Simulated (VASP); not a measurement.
Crystal: BeCd2Te3.

```
Be Cd Te
1.0
     2.44934   -0.02008   -7.29214
     7.67646    0.16391   -0.03090
     3.69461   -6.76045   -0.08224
Be Cd Te
2 4 6
Cartesian
  6.2671 -5.8032 -7.3360
  8.8644 -0.8370 -3.6495
  6.2978 -1.0875 -7.3146
  10.0377 -3.1219 -7.3665
  8.7387 -5.5210 -3.7008
  4.9578 -3.4693 -3.6553
  8.9230 -0.7127 -6.2884
  5.1163 -3.6941 -6.5461
  8.5011 -5.5330 -6.6651
  3.4619 -1.2713 -2.9225
  11.4856 -5.6964 -2.5310
  7.7011 -2.9566 -2.8709
```

```yaml
Program: VASP 6.6.1
Task: relaxation of cell and atoms
Functional: PBE
Potentials_or_basis: VASP PAW PBE potentials, release 64 (Be, Cd, Te)
Cutoff: 600 eV
k_mesh: 2 × 2 × 2
Occupations: gaussian, width 0.1 eV
Spin: no spin polarisation
```

At the start: pressure -0.8 GPa; volume 31.86 Å³/atom.

Task: How do energy, volume and symmetry change on relaxing?

Result: Over 14 steps the energy falls by 31.5 meV/atom and the volume is 31.07 Å³/atom (-2.5 %); space group P1 (No. 1, to 0.1 Å) before, Cc (No. 9, to 0.1 Å).

The path:
```tsv
step	energy change (eV)	largest force (eV/Å)	pressure (GPa)	volume (Å³)
1	0.0000	1.0781	-0.77	382.30
2	-0.2392	0.6667	-0.09	373.85
3	-0.2914	0.4340	0.59	367.75
4	-0.3521	0.1904	0.05	372.22
5	-0.3591	0.1598	-0.19	374.41
6	-0.3670	0.0949	0.03	372.38
7	-0.3680	0.0857	0.14	371.40
8	-0.3718	0.0620	0.02	372.47
9	-0.3725	0.0696	-0.06	373.22
10	-0.3743	0.0607	-0.01	372.73
11	-0.3755	0.0514	0.09	371.84
12	-0.3769	0.0391	0.02	372.50
13	-0.3772	0.0315	-0.04	373.08
14	-0.3777	0.0197	-0.01	372.78
```

Final structure:
```cif
data_structure
_symmetry_space_group_name_H-M 'P 1'
_symmetry_Int_Tables_number 1
_cell_length_a 7.6017
_cell_length_b 7.6661
_cell_length_c 7.7483
_cell_angle_alpha 60.295
_cell_angle_beta 81.233
_cell_angle_gamma 71.894
_cell_volume 372.78
loop_
_atom_site_label
_atom_site_type_symbol
_atom_site_fract_x
_atom_site_fract_y
_atom_site_fract_z
_atom_site_occupancy
Be1 Be 0.99621 0.07995 0.84672 1
Be2 Be 0.49603 0.92482 0.15361 1
Cd1 Cd 0.00056 0.41884 0.17009 1
Cd2 Cd 0.99954 0.75781 0.48338 1
Cd3 Cd 0.49945 0.58749 0.82864 1
Cd4 Cd 0.50034 0.23788 0.51726 1
Te1 Te 0.84440 0.83005 0.13167 1
Te2 Te 0.89222 0.11606 0.54088 1
Te3 Te 0.89250 0.42765 0.82931 1
Te4 Te 0.39296 0.25484 0.17077 1
Te5 Te 0.34396 0.96019 0.86888 1
Te6 Te 0.39184 0.65441 0.45881 1
```

Caveat: the k points lie up to 0.49 Å⁻¹ apart in the final cell.

Timing: the PBE cell relaxation behind this (12 atoms in its input) took 50 min of wall time on one MPI rank of Intel Xeon 8259CL. Launch command: `mpirun -np 1 vasp_std > vasp.out`. The host was shared with other jobs.
